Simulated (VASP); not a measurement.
# In2PtSe5 (P3m1) in VASP: further runs

In2PtSe5 is run at these levels: PBE; tasks: single point, relaxation of cell and atoms.

All numbers are computed with VASP 6.6.1; they aren't measurements. Logs are shortened: lines on timing, memory, paths and dates and some standing lists are left out, and cuts for length are marked.

## (1) The cell of the first run

The structure is trigonal, space group P3m1 (No. 156). Conventional cell: a = 3.961 Å, b = 3.961 Å, c = 15.665 Å, α = 90.00°, β = 90.00°, γ = 120.00°. Within 3.4 Å of In (site symmetry 3m) lie 4 Se at 2.55 to 2.63 Å. Within 3.5 Å of In (site symmetry 3m) lie 6 Se at 2.68 to 2.85 Å. Pt (site symmetry 3m) has 6 Se at 2.59 Å within 3.4 Å. Se (site symmetry 3m) has 3 Pt at 2.59 Å and 3 Se at 3.33 Å within 3.4 Å. Se (site symmetry 3m) has 3 Pt at 2.59 Å and 3 Se at 3.33 Å within 3.4 Å. Within 3.5 Å of Se (site symmetry 3m) lie 3 In at 2.63 Å. Se (site symmetry 3m) has 4 In at 2.55 to 2.85 Å within 3.4 Å. Se (site symmetry 3m) has 3 In at 2.68 Å within 3.5 Å.

## (2) Single point, PBE

The input, INCAR:

```
SYSTEM = In2PtSe5
PREC     = Accurate       ! precision mode
ENCUT    = 520            ! plane-wave cutoff, eV
EDIFF    = 1E-6           ! SCF threshold, eV
ISMEAR   = 0              ! smearing method
SIGMA    = 0.15           ! smearing width, eV
LREAL    = .False.        ! projectors in reciprocal space
LASPH    = .True.         ! aspherical terms in the spheres
NELM     = 80             ! most SCF steps
ALGO     = Normal         ! electronic algorithm
ISIF     = 2              ! what is computed and relaxed
LWAVE    = .False.        ! write WAVECAR
LCHARG   = .False.        ! write CHGCAR
GGA      = PE             ! functional
NBANDS   = 43             ! bands
```

The input, KPOINTS:

```
regular mesh
0
Gamma
  4 4 1
  0 0 0
```

The input, POSCAR:

```
In2PtSe5
1.0
    3.9610447025      0.0000000000      0.0000000000
   -1.9805223512      3.4303653379      0.0000000000
    0.0000000000      0.0000000000     15.6648867174
In Pt Se
2 1 5
Direct
    0.3333333333      0.6666666667      0.6437678032
    0.6666666667      0.3333333333      0.3720630020
    0.0000000000      0.0000000000      0.0103739826
    0.6666666667      0.3333333333      0.9334134178
    0.3333333333      0.6666666667      0.0876113357
    0.0000000000      0.0000000000      0.7272007831
    0.3333333333      0.6666666667      0.4809402365
    0.0000000000      0.0000000000      0.2826294391
```

Potentials or basis: VASP PAW PBE potentials, release 64 (In_d, Pt, Se).

Started as:

```bash
$ cat potpaw_PBE.64/In_d/POTCAR potpaw_PBE.64/Pt/POTCAR potpaw_PBE.64/Se/POTCAR > POTCAR
$ mpirun -np 1 vasp_std > vasp.out
```

OUTCAR:

```text
SYSTEM = In2PtSe5
   PREC = Accurate
   ENCUT = 520
   EDIFF = 1E-6
   ISMEAR = 0
   LREAL = .False.
   LASPH = .True.
   NELM = 80
   ISIF = 2
   GGA = PE

 ion  position               nearest neighbor table
   1  0.333  0.667  0.644-   7 2.55   6 2.63   6 2.63   6 2.63
   2  0.667  0.333  0.372-   8 2.68   8 2.68   8 2.68   7 2.85   7 2.85   7 2.85
   3  0.000  0.000  0.010-   4 2.59   4 2.59   4 2.59   5 2.59   5 2.59   5 2.59
   4  0.667  0.333  0.933-   3 2.59   3 2.59   3 2.59
   5  0.333  0.667  0.088-   3 2.59   3 2.59   3 2.59
   6  0.000  0.000  0.727-   1 2.63   1 2.63   1 2.63
   7  0.333  0.667  0.481-   1 2.55   2 2.85   2 2.85   2 2.85
   8  0.000  0.000  0.283-   2 2.68   2 2.68   2 2.68

  LATTYP: Found a hexagonal cell.
 ALAT       =     3.9610447025
 C/A-ratio  =     3.9547361603

  Lattice vectors:

 A1 = (   3.9610447025,   0.0000000000,   0.0000000000)
 A2 = (  -1.9805223512,   3.4303653379,   0.0000000000)
 A3 = (   0.0000000000,   0.0000000000,  15.6648867174)

Analysis of symmetry for initial positions (statically):
=====================================================================
 Subroutine PRICEL returns:
 Original cell was already a primitive cell.

 Routine SETGRP: Setting up the symmetry group for a
 hexagonal supercell.

 Subroutine GETGRP returns: Found  6 space group operations
 (whereof  6 operations were pure point group operations)
 out of a pool of 24 trial point group operations.

The static configuration has the point symmetry C_3v.

Analysis of symmetry for dynamics (positions and initial velocities):
=====================================================================
 Subroutine PRICEL returns:
 Original cell was already a primitive cell.

 Routine SETGRP: Setting up the symmetry group for a
 hexagonal supercell.

 Subroutine GETGRP returns: Found  6 space group operations
 (whereof  6 operations were pure point group operations)
 out of a pool of 24 trial point group operations.

The dynamic configuration has the point symmetry C_3v.

 Subroutine INISYM returns: Found  6 space group operations
 (whereof  6 operations are pure point group operations),
 and found     1 'primitive' translations

----------------------------------------------------------------------------------------

                                     Primitive cell

  volume of cell :     212.8518

  direct lattice vectors                    reciprocal lattice vectors
     3.961044703  0.000000000  0.000000000     0.252458650  0.145757070  0.000000000
    -1.980522351  3.430365338  0.000000000     0.000000000  0.291514140  0.000000000
     0.000000000  0.000000000 15.664886717     0.000000000  0.000000000  0.063837040

  length of vectors
     3.961044703  3.961044702 15.664886717     0.291514140  0.291514140  0.063837040

  position of ions in fractional coordinates (direct lattice)
     0.333333333  0.666666667  0.643767803
     0.666666667  0.333333333  0.372063002
     0.000000000  0.000000000  0.010373983
     0.666666667  0.333333333  0.933413418
     0.333333333  0.666666667  0.087611336
     0.000000000  0.000000000  0.727200783
     0.333333333  0.666666667  0.480940236
     0.000000000  0.000000000  0.282629439

  ion indices of the primitive-cell ions
   primitive index   ion index
                 1           1
                 2           2
                 3           3
                 4           4
                 5           5
                 6           6
                 7           7
                 8           8

----------------------------------------------------------------------------------------

 KPOINTS: regular mesh

Automatic generation of k-mesh.
 Grid dimensions read from file:
 generate k-points for:    4    4    1

 Generating k-lattice:

  Cartesian coordinates                     Fractional coordinates (reciprocal lattice)
     0.063114663  0.036439267  0.000000000     0.250000000  0.000000000  0.000000000
     0.000000000  0.072878535  0.000000000     0.000000000  0.250000000  0.000000000
     0.000000000  0.000000000  0.063837040     0.000000000  0.000000000  1.000000000

  Length of vectors
     0.072878535  0.072878535  0.063837040

  Shift w.r.t. Gamma in fractional coordinates (k-lattice)
     0.000000000  0.000000000  0.000000000

 Subroutine IBZKPT returns following result:
 ===========================================

 Found      4 irreducible k-points:

 Following reciprocal coordinates:
            Coordinates               Weight
  0.000000  0.000000  0.000000      1.000000
  0.250000  0.000000  0.000000      6.000000
  0.500000  0.000000  0.000000      3.000000
  0.250000  0.250000  0.000000      6.000000
   k-points           NKPTS =      4   k-points in BZ     NKDIM =      4   number of bands    NBANDS=     43
   number of dos      NEDOS =    301   number of ions     NIONS =      8
   total plane-waves  NPLWV = 108000
   dimension x,y,z NGX =    30 NGY =   30 NGZ =  120
   dimension x,y,z NGXF=    60 NGYF=   60 NGZF=  240
   ions per type =               2   1   5
   NGX,Y,Z   is equivalent  to a cutoff of  12.59, 12.59, 12.74 a.u.
   NGXF,Y,Z  is equivalent  to a cutoff of  25.18, 25.18, 25.47 a.u.
 SYSTEM =  In2PtSe5
   PREC   = accura    normal or accurate (medium, high low for compatibility)
   ISTART =      0    job   : 0-new  1-cont  2-samecut
   ICHARG =      2    charge: 1-file 2-atom 10-const
   ISPIN  =      1    spin polarized calculation?
   LNONCOLLINEAR =      F non collinear calculations
   LSORBIT =      F    spin-orbit coupling
   LASPH  =      T    aspherical Exc in radial PAW
   ENCUT  =  520.0 eV  38.22 Ry    6.18 a.u.   7.36  7.36 29.13*2*pi/ulx,y,z
   NELM   =     80;   NELMIN=  2; NELMDL= -5     # of ELM steps
   EDIFF  = 0.1E-05   stopping-criterion for ELM
   LREAL  =      F    real-space projection
   EDIFFG = 0.1E-04   stopping-criterion for IOM
   NSW    =      0    number of steps for IOM
   IBRION =     -1    ionic relax: 0-MD 1-quasi-New 2-CG
   NFREE  =      0    steps in history (QN), initial steepest desc. (CG)
   ISIF   =      2    stress and relaxation
   ISYM   =      2    0-nonsym 1-usesym 2-fastsym
   POTIM  = 0.5000    time-step for ionic-motion
   TEBEG  =    0.0;   TEEND  =   0.0 temperature during run
   PSTRESS=    0.0 pullay stress
   NELECT =      66.0000    total number of electrons
   NUPDOWN=      -1.0000    fix difference up-down
   EMIN   =  10.00;   EMAX   =-10.00  energy-range for DOS
   EFERMI =   0.00;   METHOD = LEGACY
   ISMEAR =     0;   SIGMA  =   0.15  broadening in eV -4-tet -1-fermi 0-gaus
   EFERMI_NEDOS =   21; number of points for ismear=-14 and -15
   IALGO  =     38    algorithm
   IMIX   =      4    mixing-type and parameters
     AMIX     =   0.40;   BMIX     =  1.00
     AMIX_MAG =   1.60;   BMIX_MAG =  1.00
  volume/ion in A,a.u.               =      26.61       179.55
  Fermi-wavevector in a.u.,A,eV,Ry     =   1.108061  2.093932 16.705223  1.227799
  Thomas-Fermi vector in A             =   2.244583
   LORBIT       =      0    0 simple, 1 ext, 2 COOP (PROOUT), +10 PAW based schemes
   GGA     = PE    functional components
   LHFCALC =     F    Hartree Fock is set to
   AEXX    =    0.0000 exact exchange contribution
   IVDW    =     0    specifies the selected vdW correction
   LEPSILON=     F    determine dielectric tensor
   LRPA    =     F    only Hartree local field effects (RPA)
 non-spin polarized calculation
 Gauss-broadening in eV      SIGMA  =   0.15
  energy-cutoff  :      520.00
  volume of cell :      212.85
 maximum number of plane-waves:      5789
 NGX is ok and might be reduce to    30
   NGX = 15   NGY = 15   NGZ = 59

 number of electron      65.9999991 magnetization

 Free energy of the ion-electron system (eV)
  ---------------------------------------------------
  ext. energy  EPLUGINS =         0.00000000
  ---------------------------------------------------
  free energy    TOTEN  =       -32.05490670 eV

  energy without entropy =      -32.05490304  energy(sigma->0) =      -32.05490487

 E-fermi :   4.1689     XC(G=0):  -9.2158

 val. band max:        3.7012721977   @ k =   0.2500   0.0000   0.0000
 cond. band min:       4.5935393368   @ k =   0.0000   0.0000   0.0000
 fundamental gap:      0.8922671391
 Fermi energy:         4.1688663372

 k-point     1 :       0.0000    0.0000    0.0000
  band No.  band energies     occupation
      1     -11.2457      2.00000
      2     -11.1221      2.00000
      3     -11.1221      2.00000
      4     -11.0023      2.00000
      5     -11.0023      2.00000
      6     -10.3791      2.00000
[... 35 lines left out ...]
     42       8.6215      0.00000
     43       8.8346      0.00000

 k-point     2 :       0.2500    0.0000    0.0000
  band No.  band energies     occupation
      1     -11.3349      2.00000
      2     -11.1827      2.00000
      3     -11.0902      2.00000
      4     -11.0299      2.00000
      5     -10.9971      2.00000
      6     -10.5627      2.00000
[... 35 lines left out ...]
     42       9.4497      0.00000
     43       9.9493      0.00000

 k-point     3 :       0.5000    0.0000    0.0000
  band No.  band energies     occupation
      1     -11.4495      2.00000
      2     -11.1727      2.00000
      3     -11.0712      2.00000
      4     -11.0439      2.00000
      5     -10.9782      2.00000
      6     -10.7028      2.00000
[... 35 lines left out ...]
     42       9.1101      0.00000
     43       9.9026      0.00000

 k-point     4 :       0.2500    0.2500    0.0000
  band No.  band energies     occupation
      1     -11.4350      2.00000
      2     -11.1712      2.00000
      3     -11.0842      2.00000
      4     -11.0292      2.00000
      5     -10.9964      2.00000
      6     -10.6340      2.00000
[... 35 lines left out ...]
     42      10.1133      0.00000
     43      10.3287      0.00000

------------------------ aborting loop because EDIFF is reached ----------------------------------------

  FORCE on cell =-STRESS in cart. coord.  units (eV):
  Direction    XX          YY          ZZ          XY          YZ          ZX
  --------------------------------------------------------------------------------------
  -------------------------------------------------------------------------------------
  Total       -0.1492676     -0.1492676      0.1556792     -0.0000000      0.0000000      0.0000000
  in kB       -1.1235664     -1.1235664      1.1718280     -0.0000000      0.0000000      0.0000000
  external PRESSURE =      -0.3584349 kB  Pullay stress =       0.0000000 kB

 VOLUME and BASIS-vectors are now :
 -----------------------------------------------------------------------------
  energy-cutoff  :      520.00
  volume of cell :      212.85
      direct lattice vectors                 reciprocal lattice vectors
     3.961044703  0.000000000  0.000000000     0.252458650  0.145757070  0.000000000
    -1.980522351  3.430365338  0.000000000     0.000000000  0.291514140  0.000000000
     0.000000000  0.000000000 15.664886717     0.000000000  0.000000000  0.063837040

 POSITION                                       TOTAL-FORCE (eV/Angst)
 -----------------------------------------------------------------------------------
     -0.00000      2.28691     10.08455         0.000000     -0.000000     -0.030261
      1.98052      1.14346      5.82832        -0.000000     -0.000000      0.016750
      0.00000      0.00000      0.16251         0.000000     -0.000000      0.017489
      1.98052      1.14346     14.62182        -0.000000      0.000000      0.026513
     -0.00000      2.28691      1.37242        -0.000000      0.000000     -0.042609
      0.00000      0.00000     11.39152        -0.000000     -0.000000      0.038870
     -0.00000      2.28691      7.53387         0.000000     -0.000000     -0.047042
      0.00000      0.00000      4.42736        -0.000000      0.000000      0.020290
 -----------------------------------------------------------------------------------
    total drift:                                0.000000     -0.000000      0.000134

  FREE ENERGIE OF THE ION-ELECTRON SYSTEM (eV)
  ---------------------------------------------------
  free  energy   TOTEN  =       -32.0549067045 eV

  energy  without entropy=      -32.0549030408  energy(sigma->0) =      -32.05490487
```

Run time: 38 s. Hardware: 1 thread of Intel Xeon Platinum 8559C (Emerald Rapids), shared host; peak memory 0.31 GiB.

Results:

| Quantity | Value |
| --- | --- |
| Free energy | -32.0549 eV |
| Pressure | 0.0 GPa |
| Largest force | 0.047 eV/Å |
| Band gap on the k mesh | 0.89 eV, indirect (least direct gap 1.04 eV) |

Forces on the atoms (eV/Å):
```
In   0.000  0.000 -0.030
In   0.000  0.000  0.017
Pt   0.000  0.000  0.017
Se   0.000  0.000  0.027
Se   0.000  0.000 -0.043
Se   0.000  0.000  0.039
Se   0.000  0.000 -0.047
Se   0.000  0.000  0.020
```

Stress tensor (GPa, compression positive):
```
-0.11  0.00  0.00
 0.00 -0.11  0.00
 0.00  0.00  0.12
```

Caveat: the k points lie up to 0.46 Å⁻¹ apart; spin-orbit coupling is left out, which moves the levels of the heavy elements; this functional lacks dispersion, which binds the layers, so the pressure and a relaxed spacing across them are unreliable. A k mesh can miss the band edges.

## (3) Relaxation of cell and atoms, PBE

This run uses another cell than the first one, of 24.86 Å³/atom, 0.934 times its volume.

The input, INCAR:

```
PREC = Accurate
ENCUT = 600
EDIFF = 1E-6
ISMEAR = 0
SIGMA = 0.15
LREAL = F
LASPH = T
NELM = 80
ALGO = Normal
ISIF = 3
LWAVE = F
LCHARG = F
GGA = PE
IBRION = 2
NSW = 36
EDIFFG = -0.08
```

The input, KPOINTS:

```
regular mesh
0
Gamma
  4 4 1
```

The input, POSCAR:

```
In2PtSe5
1.0
    3.9000000000      0.0000000000      0.0000000000
   -1.9500000000      3.3774990700      0.0000000000
    0.0000000000      0.0000000000     15.1000000000
In Pt Se
2 1 5
Direct
    0.3333333300      0.6666666700      0.6600000000
    0.6666666700      0.3333333300      0.3730000000
    0.0000000000      0.0000000000      0.0000000000
    0.6666666700      0.3333333300      0.9130000000
    0.3333333300      0.6666666700      0.0870000000
    0.0000000000      0.0000000000      0.7350000000
    0.3333333300      0.6666666700      0.4900000000
    0.0000000000      0.0000000000      0.2800000000
```

Potentials or basis: VASP PAW PBE potentials, release 64 (In_d, Pt, Se).

Started as:

```bash
$ cat potpaw_PBE.64/In_d/POTCAR potpaw_PBE.64/Pt/POTCAR potpaw_PBE.64/Se/POTCAR > POTCAR
$ mpirun -np 1 vasp_std > vasp.out
```

Wall time 8.8 min (1 thread of Intel Xeon Platinum 8559C (Emerald Rapids), shared host); peak memory 0.39 GiB.

The run converged. Its results:

```
Free energy                            : -32.0532 eV
Relaxed volume                         : 26.87 Å³/atom
Relaxed cell                           : a = 3.955 Å, b = 3.955 Å, c = 15.873 Å, α = 90.00°, β = 90.00°, γ = 120.00°
Space group after relaxing (to 0.05 Å) : P3m1 (No. 156)
Energy gained by relaxing              : 42.9 meV/atom
Ionic steps                            : 20
Pressure after relaxing                : 0.0 GPa
Largest force after relaxing           : 0.073 eV/Å
Band gap on the k mesh                 : 0.97 eV, indirect (least direct gap 1.06 eV)
```

Forces on the atoms (eV/Å):
```
In   0.000  0.000 -0.007
In   0.000  0.000 -0.009
Pt   0.000  0.000  0.013
Se   0.000  0.000  0.073
Se   0.000  0.000 -0.051
Se   0.000  0.000 -0.013
Se   0.000  0.000  0.015
Se   0.000  0.000 -0.021
```

The path:
| step | energy change (eV) | largest force (eV/Å) | pressure (GPa) | volume (Å³) |
| --- | --- | --- | --- | --- |
| 1 | 0.0000 | 1.6372 | 2.09 | 198.90 |
| 2 | -0.2005 | 0.8851 | -1.36 | 208.35 |
| 3 | -0.2025 | 0.8946 | -1.07 | 207.43 |
| 4 | -0.2845 | 0.3235 | 0.24 | 205.07 |
| 5 | -0.2894 | 0.2366 | 0.70 | 204.35 |
| 6 | -0.3056 | 0.1914 | 0.06 | 207.23 |
| 7 | -0.3058 | 0.1968 | -0.02 | 207.58 |
| 8 | -0.3108 | 0.1735 | 0.01 | 208.07 |
| 9 | -0.3155 | 0.2136 | 0.08 | 209.04 |
| 10 | -0.3205 | 0.1511 | -0.07 | 209.88 |
| 11 | -0.3271 | 0.1908 | -0.48 | 212.33 |
| 12 | -0.3294 | 0.1876 | -0.38 | 212.26 |
| 13 | -0.3340 | 0.1785 | -0.07 | 212.04 |
| 14 | -0.3331 | 0.1948 | 0.60 | 211.60 |
| 15 | -0.3353 | 0.1706 | 0.23 | 211.85 |
| 16 | -0.3372 | 0.1450 | 0.19 | 212.24 |
| 17 | -0.3410 | 0.0958 | 0.11 | 213.38 |
| 18 | -0.3405 | 0.1740 | -0.01 | 215.67 |
| 19 | -0.3421 | 0.1249 | 0.05 | 214.42 |
| 20 | -0.3432 | 0.0727 | -0.02 | 214.97 |

Final structure:
```
In Pt Se
1.0
     3.95455    0.00000    0.00000
    -1.97728    3.42474    0.00000
     0.00000    0.00000   15.87258
In Pt Se
2 1 5
Direct
  0.33333 0.66667 0.64469
  0.66667 0.33333 0.37665
  0.00000 0.00000 0.00543
  0.66667 0.33333 0.92903
  0.33333 0.66667 0.08202
  0.00000 0.00000 0.72778
  0.33333 0.66667 0.48390
  0.00000 0.00000 0.28850
```

Levels at points of the mesh, in eV from the valence-band top:
```tsv
k point	band 30	band 31	band 32	band 33	band 34	band 35	band 36	band 37
(0.00, 0.00, 0.00)	-0.40	-0.17	-0.10	-0.10	0.97	2.29	2.39	2.39
(0.50, 0.00, 0.00)	-1.80	-1.21	-1.08	-0.32	1.36	1.45	2.11	2.30
```

Caveat: the k points lie up to 0.46 Å⁻¹ apart in the final cell; spin-orbit coupling is left out, which moves the levels of the heavy elements; this functional lacks dispersion, which binds the layers, so the pressure and a relaxed spacing across them are unreliable; the relaxation stopped at a loose force limit of 0.08 eV/Å, so its end isn't a converged minimum. A k mesh can miss the band edges.
